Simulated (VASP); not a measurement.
# B17N16 in VASP: further runs

B17N16 is run at these levels: PBEsol; tasks: single point.

Program: VASP 6.6.1. These are calculated values, not measurements. Logs are shortened: lines on timing, memory, paths and dates and some standing lists are left out, and cuts for length are marked.

### Step 1. The cell of the first run

The cell holds a slab with vacuum, 33 atoms: a = 10.040 Å, b = 10.040 Å, c = 11.000 Å, α = 90.00°, β = 90.00°, γ = 120.00°.

### Step 2. Single point, PBEsol, collinear spin

File INCAR:

```
ALGO = Normal ; EDIFF = 1E-7
ENCUT = 520 ; GGA = PS
ISIF = 2 ; ISMEAR = -1
ISPIN = 2 ; LASPH = T
LCHARG = F ; LORBIT = 11
LREAL = Auto ; LWAVE = F
MAGMOM = 0 0 0 0 0 0 0 0 0.06 0 0 0 0 0 0 0 0.18 0 0 0 0 0 0 0 0 0 0 0 0 0 0 0 0 ; NBANDS = 92
NELM = 150 ; PREC = Accurate
SIGMA = 0.05
```

File KPOINTS:

```
k-points
0
Gamma
  1 1 1
```

File POSCAR:

```
B17N16
1.0
   10.0400000000      0.0000000000      0.0000000000
   -5.0200000000      8.6948950000      0.0000000000
    0.0000000000      0.0000000000     11.0000000000
B N
17 16
Direct
    0.0001799652      0.0024137152      0.0866670909
    0.0004195778      0.2525662472      0.0844201818
   -0.0003263828      0.5021386687      0.0861951818
   -0.0007790028      0.7520384087      0.0890711818
    0.2502575536      0.0033734737      0.0901883636
    0.2502509550      0.2525529060      0.0873686364
    0.2499221640      0.5021660411      0.0885185455
    0.2465718341      0.7502621941      0.0947377273
    0.5047751991      0.0093085655      0.1124281818
    0.5000659534      0.2533105920      0.0903000909
    0.5002959636      0.5024730028      0.0893292727
    0.5009858946      0.7512393192      0.0963810909
    0.7511128593      0.0037255194      0.0887938182
    0.7512158341      0.2530709111      0.0871959091
    0.7499165115      0.5021708715      0.0896805455
    0.7500377418      0.7523181131      0.0903227273
    0.4255087734      0.9154669493      0.2569206364
    0.1665832931      0.0858382994      0.0871246364
    0.1670871143      0.3359702446      0.0863277273
    0.1662722540      0.5852672171      0.0881135455
    0.1661215304      0.8355506306      0.0910897273
    0.4159468812      0.0875057146      0.0909044545
    0.4168329428      0.3364885947      0.0885786364
    0.4168333646      0.5860159323      0.0903357273
    0.4148687989      0.8344630959      0.1066850909
    0.6700913316      0.0878302728      0.0894462727
    0.6669543111      0.3359912914      0.0908111818
    0.6667708407      0.5859100081      0.0900608182
    0.6664900018      0.8359728323      0.0933471818
    0.9174347470      0.0858748726      0.0845994545
    0.9175953668      0.3363142396      0.0838052727
    0.9165728109      0.5857059803      0.0881454545
    0.9163862066      0.8355823733      0.0884693636
```

Potentials or basis: VASP PAW PBE potentials, release 64 (B, N).

Started as:

```sh
cat potpaw_PBE.64/B/POTCAR potpaw_PBE.64/N/POTCAR > POTCAR
mpirun -np 1 vasp_gam > vasp.out
```

OUTCAR:

```text
EDIFF = 1E-7
   ENCUT = 520
   GGA = PS
   ISIF = 2
   ISMEAR = -1
   ISPIN = 2
   LASPH = T
   LORBIT = 11
   LREAL = Auto
   NELM = 150
   PREC = Accurate

 ion  position               nearest neighbor table
   1  0.000  0.002  0.087-  30 1.45  18 1.45  33 1.45
   2  0.000  0.253  0.084-  31 1.45  19 1.45  30 1.45
   3  1.000  0.502  0.086-  31 1.44  20 1.45  32 1.45
   4  0.999  0.752  0.089-  32 1.45  33 1.45  21 1.45
   5  0.250  0.003  0.090-  22 1.44  18 1.44  21 1.46
   6  0.250  0.253  0.087-  19 1.45  23 1.45  18 1.45
   7  0.250  0.502  0.089-  19 1.45  20 1.45  24 1.45
   8  0.247  0.750  0.095-  20 1.44  21 1.44  25 1.47
   9  0.505  0.009  0.112-  26 1.46  22 1.47  25 1.52  17 1.82
  10  0.500  0.253  0.090-  22 1.44  23 1.45  27 1.45
  11  0.500  0.502  0.089-  23 1.44  28 1.45  24 1.45
  12  0.501  0.751  0.096-  24 1.44  29 1.44  25 1.48
  13  0.751  0.004  0.089-  26 1.44  30 1.45  29 1.46
  14  0.751  0.253  0.087-  26 1.44  31 1.45  27 1.45
  15  0.750  0.502  0.090-  27 1.44  32 1.45  28 1.45
  16  0.750  0.752  0.090-  33 1.45  28 1.45  29 1.45
  17  0.426  0.915  0.257-   9 1.82  25 1.82
  18  0.167  0.086  0.087-   5 1.44   1 1.45   6 1.45
  19  0.167  0.336  0.086-   7 1.45   6 1.45   2 1.45
  20  0.166  0.585  0.088-   8 1.44   3 1.45   7 1.45
  21  0.166  0.836  0.091-   8 1.44   4 1.45   5 1.46
  22  0.416  0.088  0.091-   5 1.44  10 1.44   9 1.47
  23  0.417  0.336  0.089-  11 1.44  10 1.45   6 1.45
  24  0.417  0.586  0.090-  12 1.44   7 1.45  11 1.45
  25  0.415  0.834  0.107-   8 1.47  12 1.48   9 1.52  17 1.82
  26  0.670  0.088  0.089-  13 1.44  14 1.44   9 1.46
  27  0.667  0.336  0.091-  15 1.44  10 1.45  14 1.45
  28  0.667  0.586  0.090-  16 1.45  11 1.45  15 1.45
  29  0.666  0.836  0.093-  12 1.44  16 1.45  13 1.46
  30  0.917  0.086  0.085-   1 1.45  13 1.45   2 1.45
  31  0.918  0.336  0.084-   3 1.44  14 1.45   2 1.45
  32  0.917  0.586  0.088-   4 1.45  15 1.45   3 1.45
  33  0.916  0.836  0.088-  16 1.45   4 1.45   1 1.45

  LATTYP: Found a hexagonal cell.
 ALAT       =    10.0400000000
 C/A-ratio  =     1.0956175299

  Lattice vectors:

 A1 = (  10.0400000000,   0.0000000000,   0.0000000000)
 A2 = (  -5.0200000000,   8.6948950000,   0.0000000000)
 A3 = (   0.0000000000,   0.0000000000,  11.0000000000)

Analysis of symmetry for initial positions (statically):
=====================================================================
 Subroutine PRICEL returns:
 Original cell was already a primitive cell.

 Routine SETGRP: Setting up the symmetry group for a
 hexagonal supercell.

 Subroutine GETGRP returns: Found  1 space group operations
 (whereof  1 operations were pure point group operations)
 out of a pool of 24 trial point group operations.

The static configuration has the point symmetry C_1 .

Analysis of symmetry for dynamics (positions and initial velocities):
=====================================================================
 Subroutine PRICEL returns:
 Original cell was already a primitive cell.

 Routine SETGRP: Setting up the symmetry group for a
 hexagonal supercell.

 Subroutine GETGRP returns: Found  1 space group operations
 (whereof  1 operations were pure point group operations)
 out of a pool of 24 trial point group operations.

The dynamic configuration has the point symmetry C_1 .

Analysis of structural, dynamic, and magnetic symmetry:
=====================================================================
 Subroutine PRICEL returns:
 Original cell was already a primitive cell.

 Routine SETGRP: Setting up the symmetry group for a
 hexagonal supercell.

 Subroutine GETGRP returns: Found  1 space group operations
 (whereof  1 operations were pure point group operations)
 out of a pool of 24 trial point group operations.

The overall configuration has the point symmetry C_1 .

 Subroutine INISYM returns: Found  1 space group operations
 (whereof  1 operations are pure point group operations),
 and found     1 'primitive' translations

[... 112 lines left out ...]
            Coordinates               Weight
  0.000000  0.000000  0.000000      1.000000
   k-points           NKPTS =      1   k-points in BZ     NKDIM =      1   number of bands    NBANDS=     92
   number of dos      NEDOS =    301   number of ions     NIONS =     33
   total plane-waves  NPLWV = 537600
   dimension x,y,z NGX =    80 NGY =   80 NGZ =   84
   dimension x,y,z NGXF=   160 NGYF=  160 NGZF=  168
   ions per type =              17  16
   NGX,Y,Z   is equivalent  to a cutoff of  13.25, 13.25, 12.70 a.u.
   NGXF,Y,Z  is equivalent  to a cutoff of  26.49, 26.49, 25.39 a.u.
 SYSTEM =  unknown system
   PREC   = accura    normal or accurate (medium, high low for compatibility)
   ISTART =      0    job   : 0-new  1-cont  2-samecut
   ICHARG =      2    charge: 1-file 2-atom 10-const
   ISPIN  =      2    spin polarized calculation?
   LNONCOLLINEAR =      F non collinear calculations
   LSORBIT =      F    spin-orbit coupling
   LASPH  =      T    aspherical Exc in radial PAW
   ENCUT  =  520.0 eV  38.22 Ry    6.18 a.u.  18.67 18.67 20.45*2*pi/ulx,y,z
   NELM   =    150;   NELMIN=  2; NELMDL= -5     # of ELM steps
   EDIFF  = 0.1E-06   stopping-criterion for ELM
   LREAL  =      T    real-space projection
   EDIFFG = 0.1E-05   stopping-criterion for IOM
   NSW    =      0    number of steps for IOM
   IBRION =     -1    ionic relax: 0-MD 1-quasi-New 2-CG
   NFREE  =      0    steps in history (QN), initial steepest desc. (CG)
   ISIF   =      2    stress and relaxation
   ISYM   =      2    0-nonsym 1-usesym 2-fastsym
   POTIM  = 0.5000    time-step for ionic-motion
   TEBEG  =    0.0;   TEEND  =   0.0 temperature during run
   PSTRESS=    0.0 pullay stress
   NELECT =     131.0000    total number of electrons
   NUPDOWN=      -1.0000    fix difference up-down
   EMIN   =  10.00;   EMAX   =-10.00  energy-range for DOS
   EFERMI =   0.00;   METHOD = LEGACY
   ISMEAR =    -1;   SIGMA  =   0.05  broadening in eV -4-tet -1-fermi 0-gaus
   EFERMI_NEDOS =   21; number of points for ismear=-14 and -15
   IALGO  =     38    algorithm
   IMIX   =      4    mixing-type and parameters
     AMIX     =   0.40;   BMIX     =  1.00
     AMIX_MAG =   1.60;   BMIX_MAG =  1.00
  volume/ion in A,a.u.               =      29.10       196.37
  Fermi-wavevector in a.u.,A,eV,Ry     =   0.842756  1.592577  9.663363  0.710237
  Thomas-Fermi vector in A             =   1.957513
   LORBIT       =     11    0 simple, 1 ext, 2 COOP (PROOUT), +10 PAW based schemes
   GGA     = PS    functional components
   LHFCALC =     F    Hartree Fock is set to
   AEXX    =    0.0000 exact exchange contribution
   IVDW    =     0    specifies the selected vdW correction
   LEPSILON=     F    determine dielectric tensor
   LRPA    =     F    only Hartree local field effects (RPA)
 spin polarized calculation
  energy-cutoff  :      520.00
  volume of cell :      960.26
 maximum number of plane-waves:     12900
 NGX is ok and might be reduce to    80
   NGX = 37   NGY = 37   NGZ = 41

 number of electron     130.9999998 magnetization       0.9999426

 Free energy of the ion-electron system (eV)
  ---------------------------------------------------
  ext. energy  EPLUGINS =         0.00000000
  ---------------------------------------------------
  free energy    TOTEN  =      -293.29772897 eV

  energy without entropy =     -293.29769360  energy(sigma->0) =     -293.29771129

 E-fermi :  -1.1368     XC(G=0):  -4.0038

 val. band max:       -1.6563439029   @ k =   0.0000   0.0000   0.0000
 cond. band min:      -0.6141858632   @ k =   0.0000   0.0000   0.0000
 fundamental gap:      1.0421580397
 Fermi energy:        -1.1368438336

 spin component 1

 k-point     1 :       0.0000    0.0000    0.0000
  band No.  band energies     occupation
      1     -21.2989      1.00000
      2     -20.4288      1.00000
      3     -20.0913      1.00000
      4     -20.0613      1.00000
      5     -20.0185      1.00000
      6     -20.0025      1.00000
[... 69 lines left out ...]
     76       2.1709      0.00000
     77       2.3422      0.00000
 Fermi energy:        -1.1368438336

 spin component 2

 k-point     1 :       0.0000    0.0000    0.0000
  band No.  band energies     occupation
      1     -21.2694      1.00000
      2     -20.3881      1.00000
      3     -20.0789      1.00000
      4     -20.0508      1.00000
      5     -20.0061      1.00000
      6     -19.9874      1.00000
[... 69 lines left out ...]
     76       2.1956      0.00000
     77       2.4921      0.00000
 [bands above 77 left out]

------------------------ aborting loop because EDIFF is reached ----------------------------------------

  FORCE on cell =-STRESS in cart. coord.  units (eV):
  Direction    XX          YY          ZZ          XY          YZ          ZX
  --------------------------------------------------------------------------------------
  -------------------------------------------------------------------------------------
  Total       -1.9498647     -1.7142089     -0.4637901      0.5317892     -0.7507799      0.4085666
  in kB       -3.2533015     -2.8601155     -0.7738224      0.8872773     -1.2526578      0.6816834
  external PRESSURE =      -2.2957465 kB  Pullay stress =       0.0000000 kB

 VOLUME and BASIS-vectors are now :
 -----------------------------------------------------------------------------
  energy-cutoff  :      520.00
  volume of cell :      960.26
      direct lattice vectors                 reciprocal lattice vectors
    10.040000000  0.000000000  0.000000000     0.099601594  0.057505007  0.000000000
    -5.020000000  8.694895000  0.000000000     0.000000000  0.115010014  0.000000000
     0.000000000  0.000000000 11.000000000     0.000000000  0.000000000  0.090909091

 POSITION                                       TOTAL-FORCE (eV/Angst)
 -----------------------------------------------------------------------------------
     -0.01031      0.02099      0.95334        -0.005034      0.011099     -0.005339
     -1.26367      2.19604      0.92862        -0.006619      0.008407      0.003529
      7.51599      4.36604      0.94815        -0.007447      0.006442      0.001196
      6.25695      6.53889      0.97978        -0.005630      0.011244      0.008115
      2.49565      0.02933      0.99207         0.003885      0.024749     -0.044599
      1.24470      2.19592      0.96106        -0.004133      0.012616     -0.016299
[... 25 lines left out ...]
      6.26215      5.09265      0.96960        -0.002644      0.014473      0.004236
      5.00589      7.26530      0.97316        -0.003470      0.012145      0.001865
 -----------------------------------------------------------------------------------
    total drift:                                0.013004      0.000776     -0.007040

  FREE ENERGIE OF THE ION-ELECTRON SYSTEM (eV)
  ---------------------------------------------------
  free  energy   TOTEN  =      -293.2977289721 eV

  energy  without entropy=     -293.2976936046  energy(sigma->0) =     -293.29771129

 total charge

# of ion       s       p       d       tot
------------------------------------------
    1        0.737   1.427   0.000   2.164
    2        0.736   1.422   0.000   2.158
    3        0.738   1.430   0.000   2.168
    4        0.737   1.425   0.000   2.162
    5        0.736   1.423   0.000   2.158
    6        0.737   1.422   0.000   2.159
[... 25 lines left out ...]
   32        1.217   2.785   0.000   4.002
   33        1.217   2.785   0.000   4.002
--------------------------------------------------
tot         32.122  67.926   0.000 100.049

 magnetization (x)

# of ion       s       p       d       tot
------------------------------------------
    1        0.000   0.002   0.000   0.002
    2       -0.000  -0.000   0.000  -0.000
    3        0.000   0.001   0.000   0.001
    4       -0.000  -0.000   0.000  -0.001
    5       -0.000   0.003   0.000   0.003
    6       -0.000  -0.000   0.000  -0.000
[... 25 lines left out ...]
   32        0.000   0.004   0.000   0.004
   33        0.000   0.002   0.000   0.002
--------------------------------------------------
tot          0.034   0.521   0.000   0.555
```

Run time: 7.1 min. Hardware: 1 thread of AMD EPYC 9R45 (Zen 5), shared host; peak memory 1.3 GiB.

What came out:

```yaml
Free_energy: -293.2977 eV
Largest_force: 0.480 eV/Å
Band_gap_on_the_k_mesh: 1.04 eV
Net_moment: 1.00 μB per cell
Site_moments: B +0.00, -0.00, +0.11, +0.01, +0.30 (each value once); N -0.00, +0.00, +0.02, +0.03, +0.01 (each value once) μB
Valence_electrons_inside_the_program's_atomic_spheres: B 2.16, 2.17, 2.14, 2.15, 1.51 (each value once); N 4.00, 4.01, 3.99, 3.96 (each value once)
```

Forces in eV/Å, atoms in the order of the input:
```
B   -0.005  0.011 -0.005
B   -0.007  0.008  0.004
B   -0.007  0.006  0.001
B   -0.006  0.011  0.008
B    0.004  0.025 -0.045
B   -0.004  0.013 -0.016
B   -0.005  0.007  0.012
B   -0.017 -0.002  0.025
B   -0.031  0.056  0.035
B   -0.008  0.014 -0.057
B   -0.003  0.009  0.000
B    0.001  0.007  0.030
B   -0.011  0.013  0.024
B   -0.011  0.014  0.002
B   -0.004  0.010 -0.003
B   -0.001  0.009  0.006
B    0.226 -0.415 -0.084
N   -0.007  0.012 -0.026
N   -0.008  0.011  0.004
N   -0.006  0.008  0.010
N    0.001  0.018  0.017
N   -0.011  0.025 -0.099
N   -0.010  0.016 -0.021
N   -0.008  0.012  0.014
N   -0.009  0.008  0.102
N   -0.014  0.007  0.039
N   -0.005  0.014 -0.018
N   -0.005  0.014  0.001
N   -0.008  0.012  0.021
N   -0.008  0.009  0.008
N   -0.006  0.009  0.003
N   -0.003  0.014  0.004
N   -0.003  0.012  0.002
```

Caveat: the k points lie up to 0.72 Å⁻¹ apart; the PAW data sets were made with another functional, which shifts forces and pressure a little.

(Continued in part 2 of 2.)
